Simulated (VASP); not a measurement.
# SiTe2 (1T sheet) in VASP: further runs

The runs below take SiTe2 (1T sheet) through single point, with PBE.

Program: VASP 6.6.1. These are calculated values, not measurements. Logs are shortened: lines on timing, memory, paths and dates and some standing lists are left out, and cuts for length are marked.

### 1 The cell of the first run

The cell holds a slab with vacuum, 3 atoms: a = 3.794 Å, b = 3.794 Å, c = 29.180 Å, α = 90.00°, β = 90.00°, γ = 120.00°.

### 2 Single point, PBE

File INCAR:

```
PREC = Accurate ; ENCUT = 520
EDIFF = 1E-6 ; ISMEAR = 0
SIGMA = 0.1 ; LREAL = False
LASPH = True ; NELM = 80
ALGO = Normal ; ISIF = 2
LWAVE = False ; LCHARG = True
LDIPOL = True ; IDIPOL = 3
DIPOL = 0.5 0.5 0.308 ; GGA = PE
LELF = True ; LVHAR = True
LVACPOTAV = True ; NBANDS = 15
```

File KPOINTS:

```
regular mesh
0
Gamma
  12 12 1
```

File POSCAR:

```
SiTe2
1.0
    3.7938913254      0.0000003354      0.0000000000
   -1.8969459532      3.2856060993      0.0000000000
    0.0000000000      0.0000000000     29.1796060000
Si Te
1 2
Direct
    0.3333333333      0.6666666667      0.3084345964
    0.6666666667      0.3333333333      0.3641153313
    0.0000000000      0.0000000000      0.2527538615
```

Potentials or basis: VASP PAW PBE potentials, release 64 (Si, Te).

Command:

```
cat potpaw_PBE.64/Si/POTCAR potpaw_PBE.64/Te/POTCAR > POTCAR
mpirun -np 1 vasp_std > vasp.out
```

OUTCAR:

```text
PREC = Accurate
   ENCUT = 520
   EDIFF = 1E-6
   ISMEAR = 0
   LREAL = False
   LASPH = True
   NELM = 80
   ISIF = 2
   GGA = PE

 ion  position               nearest neighbor table
   1  0.333  0.667  0.308-   2 2.73   2 2.73   3 2.73   3 2.73   3 2.73   2 2.73
   2  0.667  0.333  0.364-   1 2.73   1 2.73   1 2.73
   3  0.000  0.000  0.253-   1 2.73   1 2.73   1 2.73

  LATTYP: Found a hexagonal cell.
 ALAT       =     3.7938913254
 C/A-ratio  =     7.6912076539

  Lattice vectors:

 A1 = (   3.7938913254,   0.0000003354,   0.0000000000)
 A2 = (  -1.8969459532,   3.2856060993,   0.0000000000)
 A3 = (   0.0000000000,   0.0000000000,  29.1796060000)

Analysis of symmetry for initial positions (statically):
=====================================================================
 Subroutine PRICEL returns:
 Original cell was already a primitive cell.

 Routine SETGRP: Setting up the symmetry group for a
 hexagonal supercell.

 Subroutine GETGRP returns: Found 12 space group operations
 (whereof  6 operations were pure point group operations)
 out of a pool of 24 trial point group operations.

The static configuration has the point symmetry C_3v.
 The point group associated with its full space group is D_3d.

Analysis of symmetry for dynamics (positions and initial velocities):
=====================================================================
 Subroutine PRICEL returns:
 Original cell was already a primitive cell.

 Routine SETGRP: Setting up the symmetry group for a
 hexagonal supercell.

 Subroutine GETGRP returns: Found 12 space group operations
 (whereof  6 operations were pure point group operations)
 out of a pool of 24 trial point group operations.

The dynamic configuration has the point symmetry C_3v.
 The point group associated with its full space group is D_3d.

 Subroutine INISYM returns: Found 12 space group operations
 (whereof  6 operations are pure point group operations),
 and found     1 'primitive' translations

----------------------------------------------------------------------------------------

                                     Primitive cell

  volume of cell :     363.7306

  direct lattice vectors                    reciprocal lattice vectors
     3.793891325  0.000000335  0.000000000     0.263581601  0.152178939  0.000000000
    -1.896945953  3.285606099  0.000000000    -0.000000027  0.304357832  0.000000000
     0.000000000  0.000000000 29.179606000     0.000000000  0.000000000  0.034270511

  length of vectors
     3.793891325  3.793891325 29.179606000     0.304357832  0.304357832  0.034270511
[... 94 lines left out ...]
   IALGO  =     38    algorithm
   IMIX   =      4    mixing-type and parameters
     AMIX     =   0.40;   BMIX     =  1.00
     AMIX_MAG =   1.60;   BMIX_MAG =  1.00
  volume/ion in A,a.u.               =     121.24       818.19
  Fermi-wavevector in a.u.,A,eV,Ry     =   0.577903  1.092078  4.543962  0.333972
  Thomas-Fermi vector in A             =   1.620994
   LORBIT       =      0    0 simple, 1 ext, 2 COOP (PROOUT), +10 PAW based schemes
   GGA     = PE    functional components
   LHFCALC =     F    Hartree Fock is set to
   AEXX    =    0.0000 exact exchange contribution
   IVDW    =     0    specifies the selected vdW correction
   LEPSILON=     F    determine dielectric tensor
   LRPA    =     F    only Hartree local field effects (RPA)
 non-spin polarized calculation
 Gauss-broadening in eV      SIGMA  =   0.10
  energy-cutoff  :      520.00
  volume of cell :      363.73
 maximum number of plane-waves:      9843
   NGX = 15   NGY = 15   NGZ =109

 dipolmoment           0.000000      0.000000     -0.000048 electrons x Angstroem

 number of electron      15.9999999 magnetization

 dipolmoment           0.000000      0.000000      0.000004 electrons x Angstroem

 Free energy of the ion-electron system (eV)
  ---------------------------------------------------
  ext. energy  EPLUGINS =         0.00000000
  ---------------------------------------------------
  free energy    TOTEN  =       -11.54558246 eV

  energy without entropy =      -11.53671490  energy(sigma->0) =      -11.54114868

 E-fermi :  -2.2937     XC(G=0):  -2.5188

 val. band max:       -2.2959250864   @ k =   0.0000   0.0000   0.0000
 cond. band min:      -2.2780936728   @ k =   0.4167   0.0833   0.0000
 fundamental gap:      0.0178314136
 Fermi energy:        -2.2937024944

 k-point     1 :       0.0000    0.0000    0.0000
  band No.  band energies     occupation
      1     -15.6485      2.00000
      2     -13.8603      2.00000
      3      -8.4009      2.00000
      4      -4.2035      2.00000
      5      -2.8904      2.00000
      6      -2.8904      2.00000
      7      -2.2959      1.02508
      8      -2.2959      1.02508
      9      -1.0227      0.00000
     10       0.7210      0.00000
     11       0.9284      0.00000
     12       0.9284      0.00000
     13       1.7865      0.00000
     14       2.1734      0.00000
[... 311 lines left out ...]
      2     -12.8721      2.00000
      3     -10.4228      2.00000
      4      -6.7521      2.00000
      5      -6.7521      2.00000
      6      -6.5867      2.00000
      7      -3.7122      2.00000
      8      -3.7122      2.00000
      9      -1.6844      0.00000
     10       1.7090      0.00000
     11       1.7090      0.00000
     12       2.2616      0.00000
     13       4.9009      0.00000
     14       4.9009      0.00000
     15       5.0912      0.00000

------------------------ aborting loop because EDIFF is reached ----------------------------------------

  FORCE on cell =-STRESS in cart. coord.  units (eV):
  Direction    XX          YY          ZZ          XY          YZ          ZX
  --------------------------------------------------------------------------------------
  -------------------------------------------------------------------------------------
  Total        0.0766446      0.0766446      0.0566155     -0.0000000      0.0000000      0.0000000
  in kB        0.3376075      0.3376075      0.2493827     -0.0000000      0.0000000      0.0000000
  external PRESSURE =       0.3081992 kB  Pullay stress =       0.0000000 kB

 VOLUME and BASIS-vectors are now :
 -----------------------------------------------------------------------------
  energy-cutoff  :      520.00
  volume of cell :      363.73
      direct lattice vectors                 reciprocal lattice vectors
     3.793891325  0.000000335  0.000000000     0.263581601  0.152178939  0.000000000
    -1.896945953  3.285606099  0.000000000    -0.000000027  0.304357832  0.000000000
     0.000000000  0.000000000 29.179606000     0.000000000  0.000000000  0.034270511

 POSITION                                       TOTAL-FORCE (eV/Angst)
 -----------------------------------------------------------------------------------
     -0.00000      2.19040      9.00000         0.000000      0.000000      0.000000
      1.89695      1.09520     10.62474         0.000000     -0.000000      0.018802
      0.00000      0.00000      7.37526        -0.000000      0.000000     -0.018802
 -----------------------------------------------------------------------------------
    total drift:                               -0.000000      0.000000      0.000037

  FREE ENERGIE OF THE ION-ELECTRON SYSTEM (eV)
  ---------------------------------------------------
  free  energy   TOTEN  =       -11.5455824551 eV

  energy  without entropy=      -11.5367148986  energy(sigma->0) =      -11.54114868

 vacuum level on the upper side and lower side of the slab         2.531         2.531
```

stdout:

```text
POSCAR found type information on POSCAR SiTe
 POSCAR found :  2 types and       3 ions
 scaLAPACK will be used
 LDA part: xc-table for (Slater+PW92), standard interpolation
 POSCAR, INCAR and KPOINTS ok, starting setup
 FFT: planning ... GRIDC
 FFT: planning ... GRID_SOFT
 FFT: planning ... GRID
 WAVECAR not read
 entering main loop
 -----------------------------------------------------------------------------
|                                                                             |
|           W    W    AA    RRRRR   N    N  II  N    N   GGGG   !!!           |
|           W    W   A  A   R    R  NN   N  II  NN   N  G    G  !!!           |
|           W    W  A    A  R    R  N N  N  II  N N  N  G       !!!           |
|           W WW W  AAAAAA  RRRRR   N  N N  II  N  N N  G  GGG   !            |
|           WW  WW  A    A  R   R   N   NN  II  N   NN  G    G                |
|           W    W  A    A  R    R  N    N  II  N    N   GGGG   !!!           |
|                                                                             |
|     Did not find any points to average over, which means that no vacuum     |
|     field-free region was found. Please increase the size of  your cell     |
|     in the dimension of the dipole correction to obtain accurate            |
|     workfunction values.                                                    |
|                                                                             |
 -----------------------------------------------------------------------------
```

Run time: 3.7 min. Hardware: 1 thread of Intel Xeon 6975P-C, shared host; peak memory 0.49 GiB.

Results:

| Item | Value |
| --- | --- |
| Free energy | -11.5456 eV |
| Largest force | 0.019 eV/Å |
| Band gap on the k mesh | zero (band 8 reaches -2.13 eV, above the bottom of band 9 at -2.77 eV) |

Forces on the atoms (eV/Å):
```
Si   0.000  0.000  0.000
Te   0.000  0.000  0.019
Te   0.000  0.000 -0.019
```

Caveat: spin-orbit coupling is left out, which moves the levels of the heavy elements.

### 3 Single point, PBE

This run uses another cell than the first one, of 126.12 Å³/atom, 1.040 times its volume.

File INCAR:

```
PREC     = Accurate       # precision mode
ENCUT    = 520            # plane-wave cutoff, eV
EDIFF    = 1E-7           # SCF threshold, eV
ISMEAR   = 0              # smearing method
SIGMA    = 0.1            # smearing width, eV
LREAL    = False          # projectors in reciprocal space
LASPH    = True           # aspherical terms in the spheres
NELM     = 60             # most SCF steps
ALGO     = Normal         # electronic algorithm
ISIF     = 2              # what is computed and relaxed
LWAVE    = False          # write WAVECAR
LCHARG   = False          # write CHGCAR
LDIPOL   = True         
IDIPOL   = 3            
DIPOL    = 0.5 0.5 0.297
GGA      = PE             # functional
NBANDS   = 15             # bands
```

KPOINTS is that of step 2.

File POSCAR:

```
SiTe2
1.0
    3.7972822313      0.0000003357      0.0000000000
   -1.8986414064      3.2885427098      0.0000000000
    0.0000000000      0.0000000000     30.2989676247
Si Te
1 2
Direct
    0.3333333333      0.6666666667      0.2970398236
    0.6666666667      0.3333333333      0.3506377117
    0.0000000000      0.0000000000      0.2434419356
```

Potentials or basis: VASP PAW PBE potentials, release 64 (Si, Te).

Command:

```
cat potpaw_PBE.64/Si/POTCAR potpaw_PBE.64/Te/POTCAR > POTCAR
mpirun -np 1 vasp_std > vasp.out
```

It took 3.6 min on 1 thread of Intel Xeon 6975P-C, shared host; peak memory 0.51 GiB.

It converged, with:

```yaml
Free_energy: -11.5456 eV
Largest_force: 0.019 eV/Å
Band_gap_on_the_k_mesh: zero (band 8 reaches -2.23 eV, above the bottom of band 9 at -2.87 eV)
```

Forces in eV/Å, atoms in the order of the input:
```
Si   0.000  0.000  0.000
Te   0.000  0.000  0.019
Te   0.000  0.000 -0.019
```

Levels at points of the mesh, in eV from the Fermi level:
```
           k point  band 5  band 6  band 7  band 8  band 9  band 10  band 11  band 12
(0.00, 0.00, 0.00)   -0.60   -0.60   -0.01   -0.01    1.26     3.00     3.22     3.22
(0.50, 0.00, 0.00)   -2.95   -2.75   -1.45   -0.53   -0.47     2.86     3.70     4.23
```

Caveat: spin-orbit coupling is left out, which moves the levels of the heavy elements.
